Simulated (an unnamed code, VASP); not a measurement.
**Ag: VASP beside the unnamed code**

The input INCAR:

```
PREC = Accurate
ENCUT = 520
EDIFF = 1E-6
ISMEAR = -1
SIGMA = 0.05
LREAL = F
LASPH = T
NELM = 60
ALGO = Normal
ISIF = 2
LWAVE = F
LCHARG = F
GGA = CA
NBANDS = 12
```

Contents of KPOINTS:

```
regular mesh
0
Gamma
  15 15 15
```

Contents of POSCAR:

```
Ag
1.0
   -0.0408620000      2.0226690000      2.0226690000
    2.0226690000     -0.0408620000      2.0226690000
    2.0226690000      2.0226690000     -0.0408620000
Ag
1
Direct
    0.0000000000      0.0000000000      0.0000000000
```

Input for the unnamed code:

```yaml
crystal:
  lattice:
    - [-0.040862, 2.022669, 2.022669]
    - [2.022669, -0.040862, 2.022669]
    - [2.022669, 2.022669, -0.040862]
  atoms:
    - { symbol: Ag, position: [0.0, 0.0, 0.0] }
kpoints:
  mp_grid: { grid: [15, 15, 15] }
  band_path:
    path:
      - [0.0, 0.0, 0.0]
      - [0.5, 0.5, 0.5]
      - [0.2551801333, 0.5, 0.7448198667]
      - [-0.2551801333, 0.2551801333, 0.5]
      - [0.0, 0.0, 0.5]
      - [0.0, 0.0, 0.0]
      - [-0.3775900666, 0.0, 0.3775900666]
      - [0.0, 0.3775900666, 0.6224099334]
      - [0.0, 0.5, 0.5]
    npoints: 5
scf:
  occupations: { method: fermi_dirac, width: 0.05 }
hamiltonian:
  xc: lda
  pseudopotentials: { kind: all_electron, lapw: { basis_error: 0.001 } }
output:
  forces: true
  stress: true
  eigenvalues: true
```

Change from the starting cell: equal xy, yz and zx shear strains of -2 %.

Alike in both runs: task single point; functional LDA; k mesh 15 × 15 × 15; occupations fermi-dirac, width 0.05 eV; no spin polarisation.

|  | VASP | unnamed code |
| --- | --- | --- |
| version | VASP 6.6.1 | unnamed code |
| potentials or method | VASP PAW LDA potentials, release 64 (Ag), cutoff 520 eV | all-electron LAPW, scalar-relativistic |

The unnamed code gave:

* pressure (GPa): -7.3
* traceless stress, the component that is largest in VASP (GPa): 0.48

What did VASP give for the same quantities?

Pressure (GPa): -7.1; traceless stress, the component that is largest in VASP (GPa): 0.48.

LDA's correlation is that of Perdew and Zunger in VASP and of Perdew and Wang (1992) in the unnamed code. The unnamed code ran all-electron here, and VASP with PAW potentials.

How long it took:

- unnamed code: 20 s of wall time on 1 thread of an Arm Neoverse V2, started by `dft run input.yaml --threads 1 --pin off --max-ram 3072MiB --backend cpu --events-out ev --progress --plain --runs-dir out`.

Each time is that of a single run on a host shared with other jobs, which can slow it. A run may also have computed things that aren't shown. The unnamed code was a development build. These times show the scale of the cost.
